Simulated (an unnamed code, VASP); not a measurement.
# W: VASP beside the unnamed code

```xyz
1
Lattice="-1.5973 1.5973 1.5574 1.5973 -1.5973 1.5574 1.5973 1.5973 -1.5574" Properties=species:S:1:pos:R:3 pbc="T T T"
W     0.0000    0.0000    0.0000
```

Change from the starting cell: strain +0.000 along x and y, -0.025 along z, atoms carried along.

Alike in both runs: task single point; functional PBEsol; k mesh 20 × 20 × 20; occupations gaussian, width 0.15 eV; no spin polarisation.

|  | VASP | unnamed code |
| --- | --- | --- |
| version | VASP 6.6.1 | unnamed code |
| potentials or method | VASP PAW PBE potentials, release 64 (W_sv) | scalar-relativistic, plane waves, PAW |
| plane-wave cutoff (eV) | 520 | 420 |
| valence electrons in the cell | 14 | 14 |

|  | VASP | unnamed code | unnamed code less VASP |
| --- | --- | --- | --- |
| gap on the k mesh at the Fermi level (eV) | none | none | - |
| pressure (GPa) | -3.4 | -4.0 | -0.59 |
| traceless stress, the component that is largest in VASP (GPa) | 6.01 | 6.01 | 0.000 |

VASP's potentials were made for PBE, not for PBEsol. A gap of «none» marks a metal or a gap that the smearing closes.

Neither program's run includes spin-orbit coupling.

Time and hardware:

- unnamed code: 5.2 s of wall time on 1 thread of an Intel Xeon Platinum 8488C (Sapphire Rapids), started by `dft run input.yaml --threads 1 --pin off --max-ram 2560MiB --backend cpu --events-out ev --progress --plain --runs-dir out`.

Each time is that of a single run on a shared host, so it is rough. A run may also have computed things that aren't shown. The unnamed code was a development build. These times show the scale of the cost.
